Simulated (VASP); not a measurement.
Crystal: RbCl.

```
Rb Cl
1.0
     0.00000    3.27400    3.27400
     3.27400    0.00000    3.27400
     3.27400    3.27400    0.00000
Rb Cl
1 1
Direct
  0.00000 0.00000 0.00000
  0.50000 0.50000 0.50000
```

Base run:

```yaml
Program: VASP 6.6.1
Functional: r2SCAN
Dispersion: D3(BJ)
Potentials_or_basis: VASP PAW PBE potentials, release 64 (Rb_sv, Cl)
Cutoff: 550 eV
k_mesh: 7 × 7 × 7
Occupations: gaussian, width 0.05 eV
Spin: no spin polarisation
```

Its results: band gap on the k mesh 5.65 eV; pressure 0.1 GPa.

Question: The run is repeated on the same cell with these changes: functional from r2SCAN to PBEsol; cutoff from 550 eV to 500 eV; occupations from gaussian, width 0.05 eV to gaussian, width 0.01 eV. What comes out?

Answer: Band gap on the k mesh 4.89 eV; pressure -1.0 GPa.

Caveats: the PAW data sets were made with another functional, which shifts forces and pressure a little; an odd mesh through Γ misses points on the zone boundary, where band edges can lie.

Wall times with 2 atoms in the input: PBEsol+D3(BJ) single point, 23 s on one MPI rank of Intel Xeon 8259CL; r2SCAN+D3(BJ) single point, 1.9 min on one MPI rank of AMD EPYC 7R43 (Zen 3). Launch command: `mpirun -np 1 vasp_std > vasp.out`. Each time covers all that its run computed. The hosts were shared with other jobs.
